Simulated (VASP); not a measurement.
# MnB6 (Cmmm) in VASP: further runs

Runs on MnB6. Level: PBE. Tasks: single point.

Program: VASP 6.6.1. These are calculated values, not measurements. Logs are shortened: lines on timing, memory, paths and dates and some standing lists are left out, and cuts for length are marked.

### Step 1. The cell of the first run

It takes space group Cmmm (No. 65, orthorhombic). Conventional cell: a = 5.084 Å, b = 5.845 Å, c = 3.620 Å, α = 90.00°, β = 90.00°, γ = 90.00°. Mn (site symmetry mmm) has 12 B at 2.07 to 2.14 Å within 2.7 Å. B (site symmetry 2) has 4 B at 1.73 to 1.84 Å and 2 Mn at 2.14 Å within 2.3 Å. Within 2.3 Å of B (site symmetry 2mm) lie 5 B at 1.73 to 2.02 Å and 2 Mn at 2.07 Å.

### Step 2. Single point, PBE

The input, INCAR:

```
PREC     = Accurate       # precision mode
ENCUT    = 520            # plane-wave cutoff, eV
EDIFF    = 1E-6           # SCF threshold, eV
ISMEAR   = 0              # smearing method
SIGMA    = 0.2            # smearing width, eV
LREAL    = F              # projectors in reciprocal space
LASPH    = T              # aspherical terms in the spheres
NELM     = 80             # most SCF steps
ALGO     = Normal         # electronic algorithm
ISIF     = 2              # what is computed and relaxed
LWAVE    = F              # write WAVECAR
LCHARG   = F              # write CHGCAR
GGA      = PE             # functional
NBANDS   = 24             # bands
```

The input, KPOINTS:

```
regular mesh
0
Gamma
  6 6 6
```

The input, POSCAR:

```
MnB6
1.0
    0.0000000000      0.0000000000      3.6199658088
    2.5417712266     -2.9226113313      0.0000000000
    2.5417712266      2.9226113313      0.0000000000
Mn B
1 6
Direct
    0.0000000000      0.0000000000      0.0000000000
    0.2538392667      0.5000000000      0.0000000000
    0.7461607333      0.0000000000      0.5000000000
    0.7461607333      0.5000000000      0.0000000000
    0.2538392667      0.0000000000      0.5000000000
    0.5000000000      0.8015342534      0.8015342534
    0.5000000000      0.1984657466      0.1984657466
```

Potentials or basis: VASP PAW PBE potentials, release 64 (Mn_pv, B).

On the command line:

```bash
$ cat potpaw_PBE.64/Mn_pv/POTCAR potpaw_PBE.64/B/POTCAR > POTCAR
$ mpirun -np 1 vasp_std > vasp.out
```

OUTCAR:

```text
PREC = Accurate
   ENCUT = 520
   EDIFF = 1E-6
   ISMEAR = 0
   LREAL = F
   LASPH = T
   NELM = 80
   ISIF = 2
   GGA = PE

 ion  position               nearest neighbor table
   1  0.000  0.000  0.000-   6 2.07   7 2.07   6 2.07   7 2.07   2 2.14   3 2.14   3 2.14   5 2.14
                             2 2.14   4 2.14   4 2.14   5 2.14
   2  0.254  0.500  0.000-   6 1.73   7 1.73   4 1.78   4 1.84   1 2.14   1 2.14
   3  0.746  0.000  0.500-   6 1.73   7 1.73   5 1.78   5 1.84   1 2.14   1 2.14
   4  0.746  0.500  0.000-   6 1.73   7 1.73   2 1.78   2 1.84   1 2.14   1 2.14
   5  0.254  0.000  0.500-   6 1.73   7 1.73   3 1.78   3 1.84   1 2.14   1 2.14
   6  0.500  0.802  0.802-   2 1.73   3 1.73   4 1.73   5 1.73   7 2.02   1 2.07   1 2.07
   7  0.500  0.198  0.198-   2 1.73   3 1.73   4 1.73   5 1.73   6 2.02   1 2.07   1 2.07

  LATTYP: Found a base centered orthorhombic cell.
 ALAT       =     5.0835424532
 B/A-ratio  =     1.1498325659
 C/A-ratio  =     0.7120951270

  Lattice vectors:

 A1 = (   2.5417712266,  -2.9226113313,   0.0000000000)
 A2 = (   2.5417712266,   2.9226113313,   0.0000000000)
 A3 = (   0.0000000000,   0.0000000000,   3.6199658088)

Analysis of symmetry for initial positions (statically):
=====================================================================
 Subroutine PRICEL returns:
 Original cell was already a primitive cell.

 Routine SETGRP: Setting up the symmetry group for a
 base centered orthorhombic supercell.

 Subroutine GETGRP returns: Found  8 space group operations
 (whereof  8 operations were pure point group operations)
 out of a pool of  8 trial point group operations.

The static configuration has the point symmetry D_2h.

Analysis of symmetry for dynamics (positions and initial velocities):
=====================================================================
 Subroutine PRICEL returns:
 Original cell was already a primitive cell.

 Routine SETGRP: Setting up the symmetry group for a
 base centered orthorhombic supercell.

 Subroutine GETGRP returns: Found  8 space group operations
 (whereof  8 operations were pure point group operations)
 out of a pool of  8 trial point group operations.

The dynamic configuration has the point symmetry D_2h.

 Subroutine INISYM returns: Found  8 space group operations
 (whereof  8 operations are pure point group operations),
 and found     1 'primitive' translations

----------------------------------------------------------------------------------------

                                     Primitive cell

  volume of cell :      53.7826

  direct lattice vectors                    reciprocal lattice vectors
     0.000000000  0.000000000  3.619965809     0.000000000  0.000000000  0.276245703
     2.541771227 -2.922611331  0.000000000     0.196713219 -0.171079881  0.000000000
     2.541771227  2.922611331  0.000000000     0.196713219  0.171079881  0.000000000

  length of vectors
     3.619965809  3.873274837  3.873274837     0.276245703  0.260699859  0.260699859

  position of ions in fractional coordinates (direct lattice)
     0.000000000  0.000000000  0.000000000
     0.253839267  0.500000000  0.000000000
     0.746160733  0.000000000  0.500000000
     0.746160733  0.500000000  0.000000000
     0.253839267  0.000000000  0.500000000
     0.500000000  0.801534253  0.801534253
     0.500000000  0.198465747  0.198465747

  ion indices of the primitive-cell ions
   primitive index   ion index
                 1           1
                 2           2
                 3           3
                 4           4
                 5           5
                 6           6
                 7           7

----------------------------------------------------------------------------------------

 KPOINTS: regular mesh

Automatic generation of k-mesh.
 Grid dimensions read from file:
 generate k-points for:    6    6    6

 Generating k-lattice:

  Cartesian coordinates                     Fractional coordinates (reciprocal lattice)
[... 45 lines left out ...]
  volume of cell :       53.78
 maximum number of plane-waves:      1464
 NGX is ok and might be reduce to    28
   NGX = 13   NGY = 15   NGZ = 15

 number of electron      30.9999991 magnetization

 Free energy of the ion-electron system (eV)
  ---------------------------------------------------
  ext. energy  EPLUGINS =         0.00000000
  ---------------------------------------------------
  free energy    TOTEN  =       -49.39808655 eV

  energy without entropy =      -49.36862206  energy(sigma->0) =      -49.38335431

 E-fermi :   7.3735     XC(G=0): -12.1093

 val. band max:        7.3513839720   @ k =   0.1667   0.5000   0.5000
 cond. band min:       7.3967277908   @ k =   0.1667   0.5000   0.3333
 fundamental gap:      0.0453438188
 Fermi energy:         7.3734776998

 k-point     1 :       0.0000    0.0000    0.0000
  band No.  band energies     occupation
      1     -40.7698      2.00000
      2     -40.7471      2.00000
      3     -40.6192      2.00000
      4      -7.7423      2.00000
      5      -2.4388      2.00000
      6      -0.4784      2.00000
[... 16 lines left out ...]
     23      14.6312      0.00000
     24      15.2582      0.00000

 k-point     2 :       0.1667    0.0000    0.0000
  band No.  band energies     occupation
      1     -40.7699      2.00000
      2     -40.7468      2.00000
      3     -40.6216      2.00000
      4      -7.5100      2.00000
      5      -2.2803      2.00000
      6      -1.3371      2.00000
[... 16 lines left out ...]
     23      12.9046      0.00000
     24      15.3739      0.00000

 k-point     3 :       0.3333    0.0000    0.0000
  band No.  band energies     occupation
      1     -40.7699      2.00000
      2     -40.7464      2.00000
      3     -40.6264      2.00000
      4      -6.8871      2.00000
      5      -3.0684      2.00000
      6      -1.8631      2.00000
[... 16 lines left out ...]
     23      14.2989      0.00000
     24      14.4932      0.00000
[... 514 lines left out ...]
 k-point    23 :       0.3333    0.3333    0.1667
  band No.  band energies     occupation
      1     -40.7712      2.00000
      2     -40.7481      2.00000
      3     -40.6265      2.00000
      4      -5.7971      2.00000
      5      -3.9079      2.00000
      6      -1.9501      2.00000
[... 16 lines left out ...]
     23      13.4208      0.00000
     24      14.4111      0.00000

 k-point    24 :       0.5000    0.3333    0.1667
  band No.  band energies     occupation
      1     -40.7712      2.00000
      2     -40.7479      2.00000
      3     -40.6289      2.00000
      4      -5.3650      2.00000
      5      -3.6595      2.00000
      6      -2.7561      2.00000
[... 16 lines left out ...]
     23      13.2153      0.00000
     24      16.0700      0.00000

 [... further k-points ...]
[... 5 lines left out ...]
  --------------------------------------------------------------------------------------
  -------------------------------------------------------------------------------------
  Total        0.0234888      0.0947273     -0.0558795      0.0000000      0.0000000      0.0000000
  in kB        0.6997287      2.8219130     -1.6646427      0.0000000      0.0000000      0.0000000
  external PRESSURE =       0.6189997 kB  Pullay stress =       0.0000000 kB

 VOLUME and BASIS-vectors are now :
 -----------------------------------------------------------------------------
  energy-cutoff  :      520.00
  volume of cell :       53.78
      direct lattice vectors                 reciprocal lattice vectors
     0.000000000  0.000000000  3.619965809     0.000000000  0.000000000  0.276245703
     2.541771227 -2.922611331  0.000000000     0.196713219 -0.171079881  0.000000000
     2.541771227  2.922611331  0.000000000     0.196713219  0.171079881  0.000000000

 POSITION                                       TOTAL-FORCE (eV/Angst)
 -----------------------------------------------------------------------------------
      0.00000      0.00000      0.00000         0.000000      0.000000      0.000000
      1.27089     -1.46131      0.91889         0.000000     -0.000000     -0.006355
      1.27089      1.46131      2.70108         0.000000      0.000000      0.006355
      1.27089     -1.46131      2.70108         0.000000      0.000000      0.006355
      1.27089      1.46131      0.91889         0.000000      0.000000     -0.006355
      4.07463      0.00000      1.80998        -0.016292      0.000000      0.000000
      1.00891      0.00000      1.80998         0.016292      0.000000      0.000000
 -----------------------------------------------------------------------------------
    total drift:                               -0.000000     -0.000000     -0.000000

  FREE ENERGIE OF THE ION-ELECTRON SYSTEM (eV)
  ---------------------------------------------------
  free  energy   TOTEN  =       -49.3980865545 eV

  energy  without entropy=      -49.3686220613  energy(sigma->0) =      -49.38335431
```

Wall time 96 s (1 thread of Intel Xeon 8259CL, shared host); peak memory 0.2 GiB.

What came out:

- Free energy: -49.3981 eV
- Pressure: 0.1 GPa
- Largest force: 0.016 eV/Å
- Band gap on the k mesh: zero (an odd number of electrons rules out a gap without spin polarisation)

Forces on the atoms (eV/Å):
```
Mn   0.000  0.000  0.000
B    0.000  0.000 -0.006
B    0.000  0.000  0.006
B    0.000  0.000  0.006
B    0.000  0.000 -0.006
B   -0.016  0.000  0.000
B    0.016  0.000  0.000
```

Levels at points of the mesh, in eV from the Fermi level:
```
           k point  band 11  band 12  band 13  band 14  band 15  band 16  band 17  band 18  band 19  band 20
(0.00, 0.00, 0.00)    -4.94    -4.57    -3.45    -2.70    -1.46     1.72     2.04     2.47     3.67     4.36
(0.50, 0.00, 0.00)    -3.21    -2.97    -2.26    -1.68    -1.09    -0.05     1.77     1.88     2.41     4.05
(0.00, 0.50, 0.00)    -4.53    -4.18    -2.87    -2.74    -1.91     0.29     2.44     2.47     3.43     4.56
(0.50, 0.50, 0.00)    -2.68    -2.52    -2.39    -1.72    -1.51    -1.02     1.24     2.46     2.66     3.02
(0.00, 0.50, 0.50)    -4.57    -3.88    -3.20    -2.77    -0.31     0.42     1.82     3.52     3.92     4.60
(0.50, 0.50, 0.50)    -4.64    -2.81    -2.33    -1.31    -1.13    -0.80     1.41     2.96     4.43     5.35
```

Caveat: the run has no spin polarisation. Spin polarisation is off, so any magnetic state and its effect on volume and gap are missing.

### Step 3. Single point, PBE

The input, INCAR:

```
  PREC = Accurate
  ENCUT = 520
  EDIFF = 1E-6
  ISMEAR = 0
  SIGMA = 0.1
  LREAL = False
  LASPH = True
  NELM = 80
  ALGO = Normal
  ISIF = 2
  LWAVE = False
  LCHARG = False
  GGA = PE
  NBANDS = 24
```

The input, KPOINTS:

```
regular mesh
0
Gamma
  8 8 8
```

The input, POSCAR:

```
MnB6
1.0
    2.5417712266     -2.9226113313      0.0000000000
    2.5417712266      2.9226113313      0.0000000000
    0.0000000000      0.0000000000      3.6199658088
Mn B
1 6
Direct
    0.0000000000      0.0000000000      0.0000000000
    0.5000000000      0.0000000000      0.2538392667
    0.0000000000      0.5000000000      0.7461607333
    0.5000000000      0.0000000000      0.7461607333
    0.0000000000      0.5000000000      0.2538392667
    0.8015342534      0.8015342534      0.5000000000
    0.1984657466      0.1984657466      0.5000000000
```

Potentials or basis: VASP PAW PBE potentials, release 64 (Mn_pv, B).

On the command line:

```bash
$ cat potpaw_PBE.64/Mn_pv/POTCAR potpaw_PBE.64/B/POTCAR > POTCAR
$ mpirun -np 1 vasp_std > vasp.out
```

Wall time 3.7 min (1 thread of Intel Xeon 8259CL, shared host); peak memory 0.25 GiB.

It converged, with:

| Property | Result |
| --- | --- |
| Free energy | -49.3880 eV |
| Pressure | 0.0 GPa |
| Band gap on the k mesh | zero (an odd number of electrons rules out a gap without spin polarisation) |

Forces in eV/Å, atoms in the order of the input:
```
Mn   0.000  0.000  0.000
B    0.000  0.000 -0.002
B    0.000  0.000  0.002
B    0.000  0.000  0.002
B    0.000  0.000 -0.002
B    0.001  0.000  0.000
B   -0.001  0.000  0.000
```

Stress tensor (GPa, compression positive):
```
-0.10  0.00  0.00
 0.00  0.12  0.00
 0.00  0.00 -0.01
```

Levels at points of the mesh, in eV from the Fermi level:
```tsv
k point	band 14	band 15	band 16	band 17	band 18	band 19
(0.00, 0.00, 0.00)	-2.70	-1.46	1.72	2.05	2.47	3.68
(0.50, 0.00, 0.00)	-2.74	-1.91	0.29	2.45	2.47	3.43
(0.50, 0.50, 0.00)	-2.77	-0.31	0.42	1.83	3.53	3.92
(0.00, 0.00, 0.50)	-1.68	-1.09	-0.05	1.77	1.88	2.40
(0.50, 0.00, 0.50)	-1.72	-1.51	-1.02	1.24	2.46	2.66
(0.50, 0.50, 0.50)	-1.30	-1.13	-0.80	1.41	2.96	4.43
```

Caveat: the run has no spin polarisation. Spin polarisation is off, so any magnetic state and its effect on volume and gap are missing.

### Step 4. Single point, PBE

The input, INCAR:

```
PREC = Accurate
ENCUT = 520
EDIFF = 1E-7
ISMEAR = 0
SIGMA = 0.1
LREAL = F
LASPH = T
NELM = 60
ALGO = Normal
ISIF = 2
LWAVE = F
LCHARG = F
GGA = PE
NBANDS = 24
```

KPOINTS is that of step 3.

The input, POSCAR:

```
MnB6
1.0
    2.5411771374     -2.9228505010      0.0000000000
    2.5411771374      2.9228505010      0.0000000000
    0.0000000000      0.0000000000      3.6201520756
Mn B
1 6
Direct
    0.0000000000      0.0000000000      0.0000000000
    0.5000000000      0.0000000000      0.2538647054
    0.0000000000      0.5000000000      0.7461352946
    0.5000000000      0.0000000000      0.7461352946
    0.0000000000      0.5000000000      0.2538647054
    0.8015395807      0.8015395807      0.5000000000
    0.1984604193      0.1984604193      0.5000000000
```

On the command line:

```bash
$ cat potpaw_PBE.64/Mn_pv/POTCAR potpaw_PBE.64/B/POTCAR > POTCAR
$ mpirun -np 1 vasp_std > vasp.out
```

Run time: 3.8 min. Hardware: 1 thread of Intel Xeon 8259CL, shared host; peak memory 0.25 GiB.

Results (log left out):

| Quantity | Value |
| --- | --- |
| Free energy | -49.3880 eV |
| Pressure | 0.0 GPa |
| Largest force | 0.004 eV/Å |
| Band gap on the k mesh | zero (an odd number of electrons rules out a gap without spin polarisation) |

Forces on the atoms (eV/Å):
```
Mn   0.000  0.000  0.000
B    0.000  0.000 -0.004
B    0.000  0.000  0.004
B    0.000  0.000  0.004
B    0.000  0.000 -0.004
B   -0.001  0.000  0.000
B    0.001  0.000  0.000
```

Stress tensor (GPa, compression positive):
```
-0.04  0.00  0.00
 0.00  0.10  0.00
 0.00  0.00  0.00
```

Levels at points of the mesh, in eV from the Fermi level:
```tsv
k point	band 14	band 15	band 16	band 17	band 18	band 19
(0.00, 0.00, 0.00)	-2.70	-1.46	1.73	2.04	2.47	3.68
(0.50, 0.00, 0.00)	-2.74	-1.91	0.29	2.44	2.47	3.43
(0.50, 0.50, 0.00)	-2.77	-0.31	0.42	1.82	3.53	3.91
(0.00, 0.00, 0.50)	-1.68	-1.10	-0.04	1.77	1.87	2.41
(0.50, 0.00, 0.50)	-1.72	-1.51	-1.02	1.24	2.46	2.66
(0.50, 0.50, 0.50)	-1.31	-1.13	-0.80	1.40	2.96	4.43
```

Caveat: the run has no spin polarisation.

### Step 5. Single point, PBE, collinear spin, ferromagnetic start

The input, INCAR:

```
PREC     = Accurate       # precision mode
ENCUT    = 520            # plane-wave cutoff, eV
EDIFF    = 1E-6           # SCF threshold, eV
ISMEAR   = 0              # smearing method
SIGMA    = 0.2            # smearing width, eV
LREAL    = False          # projectors in reciprocal space
LASPH    = True           # aspherical terms in the spheres
NELM     = 150            # most SCF steps
ALGO     = Normal         # electronic algorithm
ISIF     = 2              # what is computed and relaxed
LWAVE    = False          # write WAVECAR
LCHARG   = False          # write CHGCAR
ISPIN    = 2              # spin polarisation
MAGMOM   = 4 0 0 0 0 0 0  # initial moments
LORBIT   = 11             # projections on sites
LMAXMIX  = 4              # l up to which the mixer works
GGA      = PE             # functional
NBANDS   = 28             # bands
```

The input, KPOINTS:

```
Automatic mesh
0
Gamma
  4 4 4
```

The input, POSCAR:

```
MnB6
1.0
    2.9253038605     -2.5374311326      0.0000000000
    2.9253038605      2.5374311326      0.0000000000
    0.0000000000      0.0000000000      3.6214781511
Mn B
1 6
Direct
    0.0000000000      0.0000000000      0.0000000000
    0.0000000000      0.5000000000      0.2536770076
    0.5000000000      0.0000000000      0.7463229924
    0.0000000000      0.5000000000      0.7463229924
    0.5000000000      0.0000000000      0.2536770076
    0.8012263407      0.1987736593      0.5000000000
    0.1987736593      0.8012263407      0.5000000000
```

On the command line:

```bash
$ cat potpaw_PBE.64/Mn_pv/POTCAR potpaw_PBE.64/B/POTCAR > POTCAR
$ mpirun -np 1 vasp_std > vasp.out
```

It took 2.1 min on 1 thread of Intel Xeon 8259CL, shared host; peak memory 0.2 GiB.

The run converged. Its results:

```
Free energy                                           : -49.3945 eV
Pressure                                              : 0.0 GPa
Net moment                                            : 0.00 μB per cell
Valence electrons inside the program's atomic spheres : Mn 12.43; B 1.90, 2.07 (each value once)
```

Stress tensor (GPa, compression positive):
```
 0.01  0.00  0.00
 0.00 -0.12  0.00
 0.00  0.00  0.01
```

Levels at points of the mesh, in eV from the Fermi level:
Spin up:
```tsv
k point	band 14	band 15	band 16	band 17	band 18	band 19
(0.00, 0.00, 0.00)	-2.76	-1.50	1.71	1.99	2.44	3.64
(0.50, 0.00, 0.00)	-2.78	-1.95	0.26	2.39	2.44	3.36
(0.50, 0.50, 0.00)	-2.82	-0.35	0.38	1.75	3.49	3.85
(0.00, 0.00, 0.50)	-1.75	-1.13	-0.07	1.69	1.83	2.37
(0.50, 0.00, 0.50)	-1.77	-1.56	-1.06	1.19	2.41	2.62
(0.50, 0.50, 0.50)	-1.35	-1.17	-0.85	1.37	2.90	4.37
```
Spin down:
```csv
k point,band 12,band 13,band 14,band 15,band 16,band 17,band 18,band 19,band 20,band 21
"(0.00, 0.00, 0.00)",-4.62,-3.52,-2.76,-1.50,1.71,1.99,2.44,3.64,4.31,4.74
"(0.50, 0.00, 0.00)",-4.23,-2.93,-2.78,-1.95,0.26,2.39,2.44,3.36,4.51,5.90
"(0.50, 0.50, 0.00)",-3.94,-3.26,-2.82,-0.35,0.38,1.75,3.49,3.85,4.59,5.02
"(0.00, 0.00, 0.50)",-3.02,-2.33,-1.75,-1.13,-0.07,1.69,1.83,2.37,3.97,4.48
"(0.50, 0.00, 0.50)",-2.57,-2.43,-1.77,-1.56,-1.06,1.19,2.41,2.62,2.97,4.02
"(0.50, 0.50, 0.50)",-2.85,-2.38,-1.35,-1.17,-0.85,1.37,2.90,4.37,5.30,5.78
```

Caveat: the k points lie up to 0.43 Å⁻¹ apart; the moments typed at the start vanished in this run.

### Step 6. Summary

| cell | k mesh | smearing | gap on the mesh (eV) | pressure (GPa) |
| --- | --- | --- | --- | --- |
| a = 3.620, b = 3.873, c = 3.873 Å, angles 98.0, 90.0, 90.0°, 7 atoms, atomic positions A | 6 × 6 × 6 | gaussian 0.2 eV | none | 0.1 |
| a = 3.873, b = 3.873, c = 3.620 Å, angles 90.0, 90.0, 98.0°, 7 atoms, atomic positions A | 8 × 8 × 8 | gaussian 0.1 eV | none | 0.0 |
| a = 3.873, b = 3.873, c = 3.620 Å, angles 90.0, 90.0, 98.0°, 7 atoms, atomic positions B | 8 × 8 × 8 | gaussian 0.1 eV | none | 0.0 |

Alike in all rows: task single point; level PBE; potentials or basis VASP PAW PBE potentials, release 64 (Mn_pv, B); no spin polarisation; cutoff (eV) 520.

Caveats: the run has no spin polarisation.

Total energies depend on the potentials used, so only differences within one code and one set of settings carry meaning.

The gap in the log of VASP goes by the Fermi energy; the results here count the filled bands.